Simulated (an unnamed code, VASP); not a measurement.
**Two plane-wave programs on Hf2O3**

```
CELL_PARAMETERS angstrom
5.21085 0.00871 0.00872
0.00871 5.05639 0.11404
0.00872 0.11404 5.05644
ATOMIC_POSITIONS crystal
Hf 0.00386 0.02535 0.03087
Hf 0.00384 0.52539 0.53080
Hf 0.48621 0.02546 0.53092
Hf 0.48132 0.52701 0.03251
O 0.29262 0.27137 0.77688
O 0.28866 0.77366 0.27912
O 0.65797 0.20314 0.20539
O 0.81613 0.20489 0.71035
O 0.81054 0.71040 0.21590
O 0.65794 0.69992 0.70863
```

Alike in both runs: functional PBE; k mesh 6 × 6 × 6; occupations gaussian, width 0.05 eV; no spin polarisation.

The unnamed code relaxed the structure, and its values are those at the end. VASP's run is a single point on that final structure, the one shown.

```csv
,VASP,unnamed code
version,VASP 6.6.1,unnamed code
potentials or method,"VASP PAW PBE potentials, release 64 (Hf_pv, O), cutoff 520 eV","scalar-relativistic, plane waves, PAW"
valence electrons in the cell,76,140
```

```csv
,VASP,unnamed code,unnamed code less VASP
gap on the k mesh at the Fermi level (eV),0.64,0.64,+0.003
least direct gap on the mesh (eV),0.76,0.76,+0.002
pressure (GPa),-2.3,0.0,+2.34
rms of the force components (eV/Å),0.045,0.001,-0.0436
```

The functional is the same, so the differences come from potentials, cutoffs and numerics. VASP's potentials hold 76 valence electrons a cell and the unnamed code's 140, so a difference there can come from the potentials and not from the codes.

Neither program's run includes spin-orbit coupling.

Time and hardware:

|  | unnamed code | VASP |
| --- | --- | --- |
| wall time | 16 min | not given |
| run on | 4 threads | 1 core |
| processor | Intel Xeon 6975P-C (Granite Rapids) | Intel Xeon 6975P-C (Granite Rapids) |
| launch command | `dft run input.yaml --threads 4 --pin off --max-ram 8192MiB --backend cpu --events-out ev --progress --plain --runs-dir out` | `mpirun -np 1 vasp_std > vasp.out` |

Each time is that of a single run on a host shared with other jobs, which can slow it. The unnamed code's time covers its whole relaxation, of 26 steps. The unnamed code was a development build. These times show the scale of the cost.
